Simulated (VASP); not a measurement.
# Si2C (C2/m) in VASP: single point with PBE

Aim: the single point of Si2C with PBE.

Program: VASP 6.6.1. These are calculated values, not measurements. Logs are shortened: lines on timing, memory, paths and dates and some standing lists are left out, and cuts for length are marked.

## Step 1: The cell of the first run

The structure is monoclinic, space group C2/m (No. 12). Conventional cell: a = 7.830 Å, b = 2.918 Å, c = 6.877 Å, α = 90.00°, β = 119.37°, γ = 90.00°. Si (site symmetry m) has 3 Si at 2.02 to 2.43 Å and 3 C at 2.27 to 2.28 Å within 2.7 Å. Si (site symmetry m) has 5 C at 2.30 to 2.43 Å and 9 Si at 2.54 to 3.09 Å within 3.1 Å. C (site symmetry m) has 8 Si at 2.27 to 2.43 Å and 3 C at 2.70 to 2.92 Å within 3.0 Å.

## Step 2: Single point, PBE

File INCAR:

```
SYSTEM = Si2C
ALGO = Normal
EDIFF = 1E-6
ENCUT = 600
GGA = PE
GGA_COMPAT = .False.
ISIF = 2
ISMEAR = -1
LASPH = .True.
LCHARG = .False.
LREAL = .False.
LWAVE = .False.
NBANDS = 21
NELM = 120
PREC = Accurate
SIGMA = 0.1
```

File KPOINTS:

```
k-points
0
Gamma
  7 7 7
  0 0 0
```

File POSCAR:

```
Si2C
1.0
    0.0000000000      2.9181350000      0.0000000000
    3.9147960000     -1.4590670000      0.0000000000
   -0.5422310000     -1.4590670000     -5.9934050000
Si C
4 2
Direct
    0.1139000000      0.2519000000      0.9759000000
    0.8861000000      0.7481000000      0.0241000000
    0.2020000000      0.8008000000      0.6032000000
    0.7980000000      0.1992000000      0.3968000000
    0.5483000000      0.3901000000      0.7065000000
    0.4517000000      0.6099000000      0.2935000000
```

Potentials or basis: VASP PAW PBE potentials, release 64 (Si, C).

Command:

```sh
> cat potpaw_PBE.64/Si/POTCAR potpaw_PBE.64/C/POTCAR > POTCAR
> mpirun -np 1 vasp_std > vasp.out
```

OUTCAR:

```text
SYSTEM = Si2C
   EDIFF = 1E-6
   ENCUT = 600
   GGA = PE
   ISIF = 2
   ISMEAR = -1
   LASPH = .True.
   LREAL = .False.
   NELM = 120
   PREC = Accurate

 ion  position               nearest neighbor table
   1  0.114  0.252  0.976-   2 2.02   6 2.27   5 2.28   5 2.28   2 2.43   2 2.43   4 2.95   4 2.95
                             3 3.09   3 3.09
   2  0.886  0.748  0.024-   1 2.02   5 2.27   6 2.28   6 2.28   1 2.43   1 2.43   3 2.95   3 2.95
                             4 3.09   4 3.09
   3  0.202  0.801  0.603-   5 2.30   5 2.30   5 2.33   6 2.43   6 2.43   4 2.54   4 2.54   4 2.56
                             2 2.95   2 2.95   1 3.09   1 3.09
   4  0.798  0.199  0.397-   6 2.30   6 2.30   6 2.33   5 2.43   5 2.43   3 2.54   3 2.54   3 2.56
                             1 2.95   1 2.95   2 3.09   2 3.09
   5  0.548  0.390  0.706-   2 2.27   1 2.28   1 2.28   3 2.30   3 2.30   3 2.33   4 2.43   4 2.43

   6  0.452  0.610  0.294-   1 2.27   2 2.28   2 2.28   4 2.30   4 2.30   4 2.33   3 2.43   3 2.43

  LATTYP: Found a base centered monoclinic cell.
 ALAT       =     7.8295920000
 B/A-ratio  =     0.3727058830
 C/A-ratio  =     0.8783526868
 COS(beta)  =    -0.4904020342

  Lattice vectors:

 A1 = (  -3.9147960000,  -1.4590680000,   0.0000000000)
 A2 = (  -3.9147960000,   1.4590670000,   0.0000000000)
 A3 = (   3.3725650000,   0.0000010000,  -5.9934050000)

Analysis of symmetry for initial positions (statically):
=====================================================================
 Subroutine PRICEL returns:
 Original cell was already a primitive cell.

 Routine SETGRP: Setting up the symmetry group for a
 base centered monoclinic supercell.

 Subroutine GETGRP returns: Found  4 space group operations
 (whereof  4 operations were pure point group operations)
 out of a pool of  4 trial point group operations.

The static configuration has the point symmetry C_2h.

Analysis of symmetry for dynamics (positions and initial velocities):
=====================================================================
 Subroutine PRICEL returns:
 Original cell was already a primitive cell.

 Routine SETGRP: Setting up the symmetry group for a
 base centered monoclinic supercell.

 Subroutine GETGRP returns: Found  4 space group operations
 (whereof  4 operations were pure point group operations)
 out of a pool of  4 trial point group operations.

The dynamic configuration has the point symmetry C_2h.

 Subroutine INISYM returns: Found  4 space group operations
 (whereof  4 operations are pure point group operations),
 and found     1 'primitive' translations

----------------------------------------------------------------------------------------

                                     Primitive cell

  volume of cell :      68.4681

  direct lattice vectors                    reciprocal lattice vectors
     0.000000000  2.918135000  0.000000000     0.127720532  0.342684626 -0.094980042
     3.914796000 -1.459067000  0.000000000     0.255441152  0.000000000 -0.023110087
    -0.542231000 -1.459067000 -5.993405000     0.000000000  0.000000000 -0.166850063

  length of vectors
     2.918135000  4.177858809  6.192236628     0.377844539  0.256484421  0.166850063

  position of ions in fractional coordinates (direct lattice)
     0.113900000  0.251900000  0.975900000
     0.886100000  0.748100000  0.024100000
     0.202000000  0.800800000  0.603200000
     0.798000000  0.199200000  0.396800000
     0.548300000  0.390100000  0.706500000
     0.451700000  0.609900000  0.293500000

  ion indices of the primitive-cell ions
   primitive index   ion index
                 1           1
                 2           2
                 3           3
                 4           4
                 5           5
                 6           6

----------------------------------------------------------------------------------------

 KPOINTS: k-points

Automatic generation of k-mesh.
 Grid dimensions read from file:
 generate k-points for:    7    7    7

 Generating k-lattice:

  Cartesian coordinates                     Fractional coordinates (reciprocal lattice)
     0.018245790  0.048954947 -0.013568577     0.142857143  0.000000000  0.000000000
     0.036491593  0.000000000 -0.003301441     0.000000000  0.142857143  0.000000000
     0.000000000  0.000000000 -0.023835723     0.000000000  0.000000000  0.142857143

  Length of vectors
     0.053977791  0.036640632  0.023835723

  Shift w.r.t. Gamma in fractional coordinates (k-lattice)
     0.000000000  0.000000000  0.000000000

 Subroutine IBZKPT returns following result:
 ===========================================

 Found    100 irreducible k-points:

 Following reciprocal coordinates:
            Coordinates               Weight
  0.000000  0.000000  0.000000      1.000000
  0.142857  0.000000  0.000000      4.000000
  0.285714  0.000000  0.000000      4.000000
  0.428571  0.000000  0.000000      4.000000
  0.000000  0.142857  0.000000      2.000000
  0.142857  0.142857  0.000000      4.000000
[... 16 lines left out ...]
 -0.428571  0.428571  0.000000      4.000000
 -0.285714  0.428571  0.000000      4.000000
 [... further k-points ...]
   k-points           NKPTS =    100   k-points in BZ     NKDIM =    100   number of bands    NBANDS=     21
   number of dos      NEDOS =    301   number of ions     NIONS =      6
   total plane-waves  NPLWV =  43200
   dimension x,y,z NGX =    24 NGY =   36 NGZ =   50
   dimension x,y,z NGXF=    48 NGYF=   72 NGZF=  100
   ions per type =               4   2
   NGX,Y,Z   is equivalent  to a cutoff of  13.67, 14.33, 13.42 a.u.
   NGXF,Y,Z  is equivalent  to a cutoff of  27.35, 28.65, 26.85 a.u.
 SYSTEM =  Si2C
   PREC   = accura    normal or accurate (medium, high low for compatibility)
   ISTART =      0    job   : 0-new  1-cont  2-samecut
   ICHARG =      2    charge: 1-file 2-atom 10-const
   ISPIN  =      1    spin polarized calculation?
   LNONCOLLINEAR =      F non collinear calculations
   LSORBIT =      F    spin-orbit coupling
   LASPH  =      T    aspherical Exc in radial PAW
   ENCUT  =  600.0 eV  44.10 Ry    6.64 a.u.   5.83  8.34 12.37*2*pi/ulx,y,z
   NELM   =    120;   NELMIN=  2; NELMDL= -5     # of ELM steps
   EDIFF  = 0.1E-05   stopping-criterion for ELM
   LREAL  =      F    real-space projection
   EDIFFG = 0.1E-04   stopping-criterion for IOM
   NSW    =      0    number of steps for IOM
   IBRION =     -1    ionic relax: 0-MD 1-quasi-New 2-CG
   NFREE  =      0    steps in history (QN), initial steepest desc. (CG)
   ISIF   =      2    stress and relaxation
   ISYM   =      2    0-nonsym 1-usesym 2-fastsym
   POTIM  = 0.5000    time-step for ionic-motion
   TEBEG  =    0.0;   TEEND  =   0.0 temperature during run
   PSTRESS=    0.0 pullay stress
   NELECT =      24.0000    total number of electrons
   NUPDOWN=      -1.0000    fix difference up-down
   EMIN   =  10.00;   EMAX   =-10.00  energy-range for DOS
   EFERMI =   0.00;   METHOD = LEGACY
   ISMEAR =    -1;   SIGMA  =   0.10  broadening in eV -4-tet -1-fermi 0-gaus
   EFERMI_NEDOS =   21; number of points for ismear=-14 and -15
   IALGO  =     38    algorithm
   IMIX   =      4    mixing-type and parameters
     AMIX     =   0.40;   BMIX     =  1.00
     AMIX_MAG =   1.60;   BMIX_MAG =  1.00
  volume/ion in A,a.u.               =      11.41        77.01
  Fermi-wavevector in a.u.,A,eV,Ry     =   1.154292  2.181296 18.128282  1.332391
  Thomas-Fermi vector in A             =   2.290930
   LORBIT       =      0    0 simple, 1 ext, 2 COOP (PROOUT), +10 PAW based schemes
   GGA     = PE    functional components
   LHFCALC =     F    Hartree Fock is set to
   AEXX    =    0.0000 exact exchange contribution
   IVDW    =     0    specifies the selected vdW correction
   LEPSILON=     F    determine dielectric tensor
   LRPA    =     F    only Hartree local field effects (RPA)
 non-spin polarized calculation
  energy-cutoff  :      600.00
  volume of cell :       68.47
 maximum number of plane-waves:      2303
   NGX = 11   NGY = 17   NGZ = 25

 number of electron      24.0000000 magnetization

 Free energy of the ion-electron system (eV)
  ---------------------------------------------------
  ext. energy  EPLUGINS =         0.00000000
  ---------------------------------------------------
  free energy    TOTEN  =       -31.12466526 eV

  energy without entropy =      -31.04924038  energy(sigma->0) =      -31.08695282

 E-fermi :  10.2995     XC(G=0): -11.6500

 val. band max:       10.2818008077   @ k =   0.2857   0.2857   0.2857
 cond. band min:      10.3171339694   @ k =  -0.2857   0.4286   0.1429
 fundamental gap:      0.0353331617
 Fermi energy:        10.2994576161

 k-point     1 :       0.0000    0.0000    0.0000
  band No.  band energies     occupation
      1      -5.9423      2.00000
      2      -2.4575      2.00000
      3      -2.0278      2.00000
      4       2.6601      2.00000
      5       3.6632      2.00000
      6       4.8186      2.00000
[... 13 lines left out ...]
     20      16.1518      0.00000
     21      17.2554      0.00000

 k-point     2 :       0.1429    0.0000    0.0000
  band No.  band energies     occupation
      1      -5.5555      2.00000
      2      -2.5165      2.00000
      3      -1.2574      2.00000
      4       2.1912      2.00000
      5       4.5549      2.00000
      6       5.0182      2.00000
[... 13 lines left out ...]
     20      16.1723      0.00000
     21      17.0225      0.00000

 k-point     3 :       0.2857    0.0000    0.0000
  band No.  band energies     occupation
      1      -4.4163      2.00000
      2      -2.0427      2.00000
      3       0.2709      2.00000
      4       1.9989      2.00000
      5       3.6185      2.00000
      6       4.5378      2.00000
[... 13 lines left out ...]
     20      16.6769      0.00000
     21      17.0701      0.00000

 k-point     4 :       0.4286    0.0000    0.0000
  band No.  band energies     occupation
      1      -2.6609      2.00000
      2      -1.1856      2.00000
      3       0.4479      2.00000
      4       1.5926      2.00000
      5       2.6526      2.00000
      6       3.4592      2.00000
[... 13 lines left out ...]
     20      15.7244      0.00000
     21      16.6679      0.00000

 k-point     5 :       0.0000    0.1429    0.0000
  band No.  band energies     occupation
      1      -5.7730      2.00000
      2      -2.3860      2.00000
      3      -1.8104      2.00000
      4       0.9761      2.00000
      5       3.5661      2.00000
      6       5.1007      2.00000
[... 13 lines left out ...]
     20      16.2494      0.00000
     21      16.6912      0.00000

 k-point     6 :       0.1429    0.1429    0.0000
  band No.  band energies     occupation
      1      -5.2142      2.00000
      2      -2.3775      2.00000
      3      -0.8740      2.00000
      4       0.3774      2.00000
      5       3.4532      2.00000
      6       4.0615      2.00000
[... 13 lines left out ...]
     20      16.6275      0.00000
     21      17.2461      0.00000

 k-point     7 :       0.2857    0.1429    0.0000
  band No.  band energies     occupation
      1      -3.9329      2.00000
      2      -1.7978      2.00000
      3       0.1037      2.00000
      4       1.1277      2.00000
      5       2.9060      2.00000
      6       3.4574      2.00000
[... 13 lines left out ...]
     20      15.8498      0.00000
     21      16.6336      0.00000
[... 291 lines left out ...]
      1      -4.1472      2.00000
      2      -2.5562      2.00000
      3      -1.1006      2.00000
      4       0.2302      2.00000
      5       0.9355      2.00000
      6       2.3862      2.00000
[... 13 lines left out ...]
     20      16.4330      0.00000
     21      17.0946      0.00000

 k-point    21 :       0.2857    0.4286    0.0000
  band No.  band energies     occupation
      1      -3.3947      2.00000
      2      -1.5092      2.00000
      3      -0.3758      2.00000
      4       0.9075      2.00000
      5       1.6597      2.00000
      6       2.9159      2.00000
[... 13 lines left out ...]
     20      16.3231      0.00000
     21      17.1476      0.00000

 k-point    22 :       0.4286    0.4286   -0.0000
  band No.  band energies     occupation
      1      -2.3009      2.00000
      2      -0.9980      2.00000
      3       0.7926      2.00000
      4       0.9761      2.00000
      5       1.7015      2.00000
      6       3.2983      2.00000
[... 13 lines left out ...]
     20      15.5159      0.00000
     21      16.3561      0.00000

 k-point    23 :      -0.4286    0.4286    0.0000
  band No.  band energies     occupation
      1      -2.7477      2.00000
      2      -1.0195      2.00000
      3       0.5945      2.00000
      4       1.4396      2.00000
      5       2.6897      2.00000
      6       3.7827      2.00000
[... 13 lines left out ...]
     20      15.0567      0.00000
     21      15.5007      0.00000

 k-point    24 :      -0.2857    0.4286    0.0000
  band No.  band energies     occupation
      1      -4.0096      2.00000
      2      -1.4434      2.00000
      3       0.1470      2.00000
      4       0.7090      2.00000
      5       2.4481      2.00000
      6       3.2466      2.00000
[... 13 lines left out ...]
     20      15.8911      0.00000
     21      16.5590      0.00000

 [... further k-points ...]

------------------------ aborting loop because EDIFF is reached ----------------------------------------

  FORCE on cell =-STRESS in cart. coord.  units (eV):
  Direction    XX          YY          ZZ          XY          YZ          ZX
  --------------------------------------------------------------------------------------
  -------------------------------------------------------------------------------------
  Total        8.1537439      0.2317824     -5.3731356      0.0000011      0.0000005     -0.2427441
  in kB      190.8004998      5.4237915   -125.7332779      0.0000249      0.0000112     -5.6802973
  external PRESSURE =      23.4970045 kB  Pullay stress =       0.0000000 kB

 VOLUME and BASIS-vectors are now :
 -----------------------------------------------------------------------------
  energy-cutoff  :      600.00
  volume of cell :       68.47
      direct lattice vectors                 reciprocal lattice vectors
     0.000000000  2.918135000  0.000000000     0.127720532  0.342684626 -0.094980042
     3.914796000 -1.459067000  0.000000000     0.255441152  0.000000000 -0.023110087
    -0.542231000 -1.459067000 -5.993405000     0.000000000  0.000000000 -0.166850063

 POSITION                                       TOTAL-FORCE (eV/Angst)
 -----------------------------------------------------------------------------------
      0.45697     -1.45907     -5.84896         4.944417      0.000000      1.819143
      2.91559      1.45907     -0.14444        -4.944417     -0.000000     -1.819143
      2.80789     -1.45907     -3.61522        -0.592548     -0.000000     -0.406440
      0.56467      1.45907     -2.37818         0.592548      0.000000      0.406440
      1.14408      0.00000     -4.23434        -0.046066      0.000000     -1.624963
      2.22849      0.00000     -1.75906         0.046066     -0.000000      1.624963
 -----------------------------------------------------------------------------------
    total drift:                               -0.000000     -0.000000     -0.000000

  FREE ENERGIE OF THE ION-ELECTRON SYSTEM (eV)
  ---------------------------------------------------
  free  energy   TOTEN  =       -31.1246652621 eV

  energy  without entropy=      -31.0492403789  energy(sigma->0) =      -31.08695282
```

Run time: 2.1 min. Hardware: 1 thread of Intel Xeon (Emerald Rapids), shared host; peak memory 0.28 GiB.

What came out:

```yaml
Free_energy: -31.1247 eV
Pressure: 2.3 GPa
Largest_force: 5.268 eV/Å
Band_gap_on_the_k_mesh: zero (bands 12 and 13 overlap by 4.02 eV)
```

Forces in eV/Å, atoms in the order of the input:
```
Si   4.944  0.000  1.819
Si  -4.944  0.000 -1.819
Si  -0.593  0.000 -0.406
Si   0.593  0.000  0.406
C   -0.046  0.000 -1.625
C    0.046  0.000  1.625
```

Stress tensor (GPa, compression positive):
```
 19.08   0.00  -0.57
  0.00   0.54   0.00
 -0.57   0.00 -12.57
```

Levels at points of the mesh, in eV from the Fermi level:
| k point | band 8 | band 9 | band 10 | band 11 | band 12 | band 13 | band 14 | band 15 | band 16 | band 17 |
| --- | --- | --- | --- | --- | --- | --- | --- | --- | --- | --- |
| (0.00, 0.00, 0.00) | -3.00 | -2.99 | -0.95 | -0.87 | -0.75 | -0.66 | 2.73 | 3.35 | 3.49 | 3.56 |

Caveat: the stress differs along the axes, from -13 to 19 GPa; forces of over 1 eV/Å act on the atoms, so gaps and moduli don't describe the material at rest.

The gap in the log of VASP goes by the Fermi energy; the results here count the filled bands.